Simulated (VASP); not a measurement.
Crystal: Sn2F.

```
Sn F
1.0
     4.36985    0.00000    0.00000
    -2.18493    3.78440    0.00000
     0.00000    0.00000    5.00284
Sn F
2 1
Direct
  0.33333 0.66667 0.31042
  0.66667 0.33333 0.68958
  0.00000 0.00000 0.00000
```

The cell was generated, and may not be a known phase.

| Item | Value |
| --- | --- |
| Program | VASP 6.6.1 |
| Task | relaxation of cell and atoms |
| Functional | PBE |
| Potentials or basis | VASP PAW PBE potentials, release 64 (Sn_d, F) |
| Cutoff | 600 eV |
| k mesh | 6 × 6 × 4 |
| Occupations | gaussian, width 0.1 eV |
| Spin | no spin polarisation |

At the start: pressure -5.2 GPa; volume 27.58 Å³/atom.

How do energy, volume and symmetry change on relaxing?

Over 31 steps the energy falls by 311.8 meV/atom and the volume is 21.67 Å³/atom (-21.4 %); space group P-3m1 (No. 164, to 0.1 Å) before and after.

The path:
| step | energy change (eV) | largest force (eV/Å) | pressure (GPa) | volume (Å³) |
| --- | --- | --- | --- | --- |
| 1 | 0.0000 | 0.5447 | -5.15 | 82.73 |
| 2 | -0.2630 | 0.7966 | -1.50 | 72.56 |
| 3 | -0.2890 | 0.8781 | 0.70 | 69.00 |
| 4 | -0.3716 | 0.8073 | 1.02 | 68.23 |
| 5 | -0.5286 | 0.2254 | 3.15 | 65.94 |
| 6 | -0.5849 | 0.0422 | -0.08 | 70.35 |
| 7 | -0.5851 | 0.0311 | -0.28 | 70.68 |
| 8 | -0.5901 | 0.0150 | -0.29 | 70.56 |
| 9 | -0.6084 | 0.0479 | -0.27 | 70.17 |
| 10 | -0.6412 | 0.1588 | -0.08 | 69.21 |
| 11 | -0.7828 | 0.3422 | 0.58 | 66.62 |
| 12 | -0.6923 | 0.3207 | 7.93 | 58.48 |
| 13 | -0.8250 | 0.4682 | 3.49 | 61.20 |
| 14 | -0.8815 | 0.3775 | 2.31 | 63.10 |
| 15 | -0.8895 | 0.2984 | 1.05 | 64.98 |
| 16 | -0.9028 | 0.3252 | 1.42 | 64.24 |
| 17 | -0.8997 | 0.3507 | 1.86 | 63.68 |
| 18 | -0.9035 | 0.3351 | 1.59 | 64.01 |
| 19 | -0.9056 | 0.3272 | 1.46 | 64.11 |
| 20 | -0.9059 | 0.3229 | 1.36 | 64.16 |
| 21 | -0.9082 | 0.3094 | 1.19 | 64.32 |
| 22 | -0.9140 | 0.2713 | 0.72 | 64.79 |
| 23 | -0.9203 | 0.2021 | -0.18 | 65.74 |
| 24 | -0.9208 | 0.1787 | -0.51 | 66.11 |
| 25 | -0.9227 | 0.1675 | -0.47 | 66.01 |
| 26 | -0.9275 | 0.1362 | -0.32 | 65.70 |
| 27 | -0.9335 | 0.0772 | 0.02 | 65.09 |
| 28 | -0.9297 | 0.0937 | 0.77 | 63.88 |
| 29 | -0.9348 | 0.0340 | 0.27 | 64.70 |
| 30 | -0.9348 | 0.0277 | 0.31 | 64.66 |
| 31 | -0.9353 | 0.0013 | -0.02 | 65.00 |

Final structure:
```
Sn F
1.0
     4.62384    0.00000    0.00000
    -2.31192    4.00436    0.00000
     0.00000    0.00000    3.51033
Sn F
2 1
Cartesian
  0.0000 2.6696 0.8271
  2.3119 1.3348 2.6832
  0.0000 0.0000 0.0000
```

Caveat: the volume moved by over 15 % at a fixed basis, so the end points are rough.

Time and hardware: the PBE cell relaxation behind this (3 atoms in its input) needed 7.6 min of wall time on one MPI rank of Intel Xeon 6975P-C (Granite Rapids). Command: `mpirun -np 1 vasp_std > vasp.out`. The host was shared with other jobs.
